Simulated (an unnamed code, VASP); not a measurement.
Given: the input of a run of the unnamed code on Y.

input.yaml

```yaml
crystal:
  lattice:
    - [3.6474, 0.0, 0.0]
    - [-1.8237, 3.1587410578, 0.0]
    - [0.0, 0.0, 5.7306]
  atoms:
    - { symbol: "Y", position: [0.6666666667, 0.3333333333, 0.75] }
    - { symbol: "Y", position: [0.3333333333, 0.6666666667, 0.25] }
hamiltonian:
  xc: revpbe
  pseudopotentials: { kind: paw }
kpoints:
  mp_grid: { grid: [8, 8, 5] }
scf:
  occupations: { method: fermi_dirac, width: 0.05 }
output:
  forces: true
  stress: true
  eigenvalues: true
relax:
  f_tol: 0.01
  max_steps: 40
  cell: { stress_tol: 0.05 }
```

Potentials or basis: unnamed-code PAW.

Run with:

```console
$ dft run input.yaml --threads 2 --pin off --max-ram 5632MiB --backend cpu --events-out ev --progress --plain --runs-dir out
```

**Question.** Translate it to VASP 6.6.1. Potentials there: VASP PAW PBE potentials, release 64 (Y_sv).

**Answer.** As run (the cutoff follows the program's own potentials):

File INCAR:

```
  PREC = Accurate
  ENCUT = 600
  EDIFF = 1E-6
  ISMEAR = -1
  SIGMA = 0.05
  LREAL = False
  LASPH = True
  NELM = 100
  ALGO = Normal
  ISIF = 3
  LWAVE = False
  LCHARG = False
  GGA = RE
  IBRION = 2
  NSW = 60
  EDIFFG = -0.01
```

KPOINTS

```
regular mesh
0
Gamma
  8 8 5
```

Contents of POSCAR:

```
Y
1.0
    3.6474000000      0.0000000000      0.0000000000
   -1.8237000000      3.1587410578      0.0000000000
    0.0000000000      0.0000000000      5.7306000000
Y
2
Direct
    0.6666666667      0.3333333333      0.7500000000
    0.3333333333      0.6666666667      0.2500000000
```

Potentials or basis: VASP PAW PBE potentials, release 64 (Y_sv).

Command:

```bash
$ cat potpaw_PBE.64/Y_sv/POTCAR > POTCAR
$ mpirun -np 1 vasp_std > vasp.out
```

Both were run:

|  | VASP | unnamed code | unnamed code less VASP |
| --- | --- | --- | --- |
| gap on the k mesh at the Fermi level, each at its own relaxed structure (eV) | none | none | - |
| relaxed volume (Å³/atom) | 33.75 | 33.84 | +0.095 |
| relaxed length of the cell vector where the two differ most in proportion (Å) | 5.745 | 5.753 | +0.0077 |

VASP's potentials were made for PBE, not for revPBE. A gap of «none» marks a metal or a gap that the smearing closes.

Noted on the unnamed code's run: the plane-wave basis is chosen anew once the cell has moved, so the energies of steps on either side of that aren't comparable.

Run times:

- unnamed code: 3.9 s of wall time on 2 threads of an Arm Neoverse V1, started by `dft run input.yaml --threads 2 --pin off --max-ram 5632MiB --backend cpu --events-out ev --progress --plain --runs-dir out`.

Each run was timed once on a host shared with other jobs, which can slow it. The unnamed code's time covers its whole relaxation, of 4 steps. The unnamed code was a development build. These times show the scale of the cost.
